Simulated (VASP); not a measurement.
A run of VASP 6.6.1 is set up as follows.

Contents of POSCAR:

```
B17N15
1.0
   -3.6241103844      3.6241103844     -3.6241103844
    3.6241103844      3.6241103844      3.6241103844
    3.6241103844     -3.6241103844     -3.6241103844
B N
17 15
Direct
   -0.0001409464     -0.0007352080      0.0004908355
   -0.0017927766      0.2458382576      0.7489169370
   -0.0020263744      0.4997105245      0.4987496256
    0.0026629026      0.7505773785      0.2519615001
    0.2494633815     -0.0026484416      0.7455361504
    0.2376621018      0.2555160499      0.4986959721
    0.2477813529      0.4959390297      0.2486080462
    0.2513983797      0.7477893820      0.0005160926
    0.5076929547     -0.0143805423      0.4988402832
    0.4985621192      0.2465290239      0.2296626202
    0.4981406610      0.4975411148     -0.0029894824
    0.4979336289      0.7460593635      0.7489121489
    0.7480182208     -0.0043003416      0.2486110072
    0.7496271843      0.2460389410     -0.0029766208
    0.7677229561      0.5155250423      0.7678424338
    0.7518291704      0.7458688818      0.4987656276
    0.4881848921      0.2360795438      0.4987379351
   -0.0058143353     -0.0044883818      0.2458443368
   -0.0013682548      0.2465254587     -0.0012541959
    0.0010059693      0.4981042408      0.7498203552
   -0.0004464802      0.7474422911      0.4987453915
    0.2471913171     -0.0049061438     -0.0045757804
    0.2471131288      0.2483917079      0.7515910072
    0.2433528272      0.5019188737      0.4987346099
    0.2476479129      0.7421541924      0.2458996538
    0.5005088998     -0.0050153092      0.7516379154
    0.4991541291      0.4978226844      0.2476923766
    0.4986315364      0.7465247473     -0.0012478390
    0.7540387051     -0.0087425484      0.4987666910
    0.7498935246      0.2470513889      0.2477345136
    0.7505169740      0.4983995373      0.0020713961
    0.7501814020      0.7488048218      0.7497724301
```

Contents of INCAR.step1:

```
PREC = Accurate ; ENCUT = 580
ISMEAR = -1 ; SIGMA = 0.01
LREAL = Auto ; LASPH = T
NELM = 200 ; ISPIN = 2
MAGMOM = 0.01 0 0 0.01 0.01 0.03 0 0.01 0.03 0.12 0.01 0 0 0.01 0.12 0 0.36 0.04 0.02 0.03 0.01 0.05 0.04 0 0.04 0.04 0.03 0.02 0 0.03 0.05 0.03 ; NUPDOWN = 2.0
NBANDS = 89 ; GGA = PE
ALGO = Normal ; EDIFF = 1E-5
LWAVE = T ; LCHARG = F
GGA_COMPAT = F
```

File INCAR.step2:

```
PREC = Accurate ; ENCUT = 580
EDIFF = 1E-6 ; ISMEAR = -1
SIGMA = 0.01 ; LREAL = Auto
LASPH = T ; NELM = 200
ALGO = Normal ; ISIF = 2
LWAVE = F ; LCHARG = F
ISPIN = 2 ; MAGMOM = 0.01 0 0 0.01 0.01 0.03 0 0.01 0.03 0.12 0.01 0 0 0.01 0.12 0 0.36 0.04 0.02 0.03 0.01 0.05 0.04 0 0.04 0.04 0.03 0.02 0 0.03 0.05 0.03
LORBIT = 11 ; NUPDOWN = 2.0
METAGGA = R2SCAN ; LMIXTAU = T
NBANDS = 89 ; ISTART = 1
GGA_COMPAT = F
```

File KPOINTS:

```
Automatic mesh
0
Gamma
  1 1 1
  0.25 0.25 0.25
```

Potentials or basis: VASP PAW PBE potentials, release 64 (B, N).

The run is started by

```console
$ cat potpaw_PBE.64/B/POTCAR potpaw_PBE.64/N/POTCAR > POTCAR
$ cp INCAR.step1 INCAR
$ mpirun -np 1 vasp_std > vasp.out
$ cp INCAR.step2 INCAR
$ mpirun -np 1 vasp_std > vasp.out
```

Q: Predict the largest force.

A: 0.200 eV/Å.

Q: What does it give for the pressure?

A: 6.0 GPa.

Forces on the atoms (eV/Å):
```
B    0.007 -0.012  0.018
B   -0.020  0.001 -0.040
B   -0.008  0.036 -0.006
B    0.000 -0.028 -0.002
B   -0.001 -0.027  0.002
B   -0.050  0.082 -0.047
B    0.019  0.002  0.042
B   -0.021 -0.007 -0.008
B    0.046  0.088  0.050
B   -0.094  0.070  0.094
B    0.018 -0.012  0.013
B    0.043  0.002  0.021
B   -0.044 -0.001 -0.019
B   -0.012 -0.009 -0.023
B    0.096  0.071 -0.092
B    0.008  0.038  0.010
B   -0.001 -0.200 -0.002
N    0.017 -0.011  0.015
N    0.002 -0.013 -0.001
N    0.024 -0.011  0.023
N    0.001  0.002  0.000
N    0.027  0.029 -0.026
N    0.021 -0.013  0.011
N    0.021 -0.024  0.019
N   -0.017 -0.012 -0.014
N   -0.014 -0.011 -0.019
N   -0.022 -0.011 -0.022
N    0.001 -0.012 -0.001
N   -0.020 -0.024 -0.021
N    0.021 -0.006  0.025
N   -0.025  0.030  0.025
N   -0.021 -0.009 -0.025
```

Caveat: the k points lie up to 1.23 Å⁻¹ apart, too coarse for converged energies, forces and pressures; the PAW data sets were made with another functional, which shifts forces and pressure a little; the total moment is fixed, so each spin has its own Fermi level and the state may be an excited one.

The r2SCAN single point behind this (32 atoms in its input) took 7.7 min on one MPI rank of Intel Xeon 8259CL. The host was shared, so the time is rough.
